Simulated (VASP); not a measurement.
## MoSe2: single point with r2SCAN

The system is MoSe2, a slab with vacuum.

```
Mo Se
1.0
     3.28574    0.00000    0.00000
    -1.64287    2.87427    0.00000
     0.00000    0.00000   30.97772
Mo Se
1 2
Direct
  0.33370 0.66741 0.29053
  0.66648 0.33296 0.34408
  0.66648 0.33296 0.23698
```

This cell differs from its parent crystal: uniaxial x strain -1.0%.

```yaml
Program: VASP 6.6.1
Task: single point
Functional: r2SCAN
Potentials_or_basis: VASP PAW PBE potentials, release 64 (Mo_sv, Se)
Cutoff: 440 eV
k_mesh: 12 × 12 × 1
Occupations: gaussian, width 0.01 eV
Spin: no spin polarisation
Dipole_correction: yes
Further_INCAR_settings: ALGO = Normal; EDIFF = 1e-06; NBANDS = 20
```

```json
{"Largest force": "0.037 eV/Å", "Band gap on the k mesh": "1.58 eV"}
```

Forces in eV/Å, atoms in the order of the input:
```
Mo   0.000  0.005  0.000
Se   0.000 -0.002  0.037
Se   0.000 -0.002 -0.037
```

Levels at points of the mesh, in eV from the valence-band top:
```csv
k point,band 10,band 11,band 12,band 13,band 14,band 15,band 16,band 17
"(0.00, 0.00, 0.00)",-1.94,-1.30,-1.23,-0.24,3.00,3.06,3.23,3.32
"(0.50, 0.00, 0.00)",-2.99,-2.00,-0.81,-0.70,2.03,2.49,3.86,4.27
"(0.00, 0.50, 0.00)",-2.88,-2.04,-0.76,-0.70,2.04,2.47,3.88,4.32
```

Run time: 17 min on 1 thread of Intel(R) Xeon(R) Platinum 8259CL CPU @ 2.50GHz (Skylake/Cascade Lake), on a shared host, peak memory 0.49 GiB.

Caveat: the cell differs from its parent crystal (uniaxial x strain -1.0%); the PAW data sets were made with another functional, which shifts forces and pressure a little.
